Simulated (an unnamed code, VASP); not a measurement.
**Be2C: VASP beside the unnamed code**

```xyz
3
Lattice="0.0000 2.1650 2.1650 2.1650 0.0000 2.1650 2.1650 2.1650 0.0000" Properties=species:S:1:pos:R:3 pbc="T T T"
Be    1.0825    1.0825    1.0825
Be    3.2475    3.2475    3.2475
C     0.0000    0.0000    0.0000
```

Alike in both runs: task relaxation of cell and atoms; functional RPBE; k mesh 8 × 8 × 8; no spin polarisation.

|  | VASP | unnamed code |
| --- | --- | --- |
| version | VASP 6.6.1 | unnamed code |
| potentials or method | VASP PAW PBE potentials, release 64 (Be, C), cutoff 600 eV | plane waves, PAW |
| occupations | gaussian, width 0.01 eV | fixed |
| valence electrons in the cell | 8 | 8 |

|  | VASP | unnamed code | unnamed code less VASP |
| --- | --- | --- | --- |
| relaxed volume (Å³/atom) | 6.90 | 6.90 | -0.003 |
| relaxed length of the cell vector where the two differ most in proportion (Å) | 3.082 | 3.082 | -0.0004 |

VASP's potentials were made for PBE, not for RPBE. The unnamed code's warnings: stress scf threshold loose.

Run times:

|  | VASP | unnamed code |
| --- | --- | --- |
| wall time | not given | 1.2 s |
| run on | 1 core | 1 thread |
| processor | Intel Xeon 8259CL | AMD EPYC 9R45 (Zen 5) |
| launch command | `mpirun -np 1 vasp_std > vasp.out` | not recorded |

Each time is that of a single run on a shared host, so it is rough. The unnamed code's time covers its whole relaxation, of 6 steps. The unnamed code was a development build.
